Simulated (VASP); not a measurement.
Crystal: TiCo.

```
Co Ti
1.0
     2.98611    0.00000    0.00000
     0.00000    2.98611    0.00000
     0.00000    0.00000    2.98611
Co Ti
1 1
Cartesian
  1.4931 1.4931 1.4931
  0.0000 0.0000 0.0000
```

| Quantity | Value |
| --- | --- |
| Program | VASP 6.6.1 |
| Task | relaxation of cell and atoms |
| Functional | PBEsol |
| Dispersion | D4 |
| Potentials or basis | VASP PAW PBE potentials, release 64 (Co, Ti_sv) |
| Cutoff | 600 eV |
| k mesh | 9 × 9 × 9 |
| Occupations | fermi-dirac, width 0.05 eV |
| Spin | collinear spin, ferromagnetic start |
| Starting moments | [2.0, 1.0] μB |

At the start: pressure -10.7 GPa; volume 13.31 Å³/atom.

Q: Where does the relaxation end?

A: Over 5 steps the energy falls by 29.1 meV/atom and the volume is 12.50 Å³/atom (-6.1 %); space group Pm-3m (No. 221, to 0.1 Å) before and after; moment 0.55 μB per cell.

The path:
```
step  energy change (eV)  largest force (eV/Å)  pressure (GPa)  volume (Å³)
   1              0.0000                0.0000          -10.65        26.63
   2              0.0135                0.0000           15.01        23.36
   3             -0.0581                0.0000           -0.09        25.00
   4             -0.0581                0.0000            0.08        24.97
   5             -0.0581                0.0000           -0.05        24.99
```

Final structure:
```yaml
crystal:
  lattice:
    - [2.92367, 0.00000, 0.00000]
    - [0.00000, 2.92367, 0.00000]
    - [0.00000, 0.00000, 2.92367]
  atoms:
    - { symbol: Co, position: [0.50000, 0.50000, 0.50000] }
    - { symbol: Ti, position: [0.00000, 0.00000, 0.00000] }
```

Caveat: the PAW data sets were made with another functional, which shifts forces and pressure a little.

Cost: the PBEsol+D4 cell relaxation behind this (2 atoms in its input) needed 82 s of wall time on one MPI rank of Intel Xeon Platinum 8488C (Sapphire Rapids). Command: `mpirun -np 1 vasp_std > vasp.out`. The host was shared with other jobs.
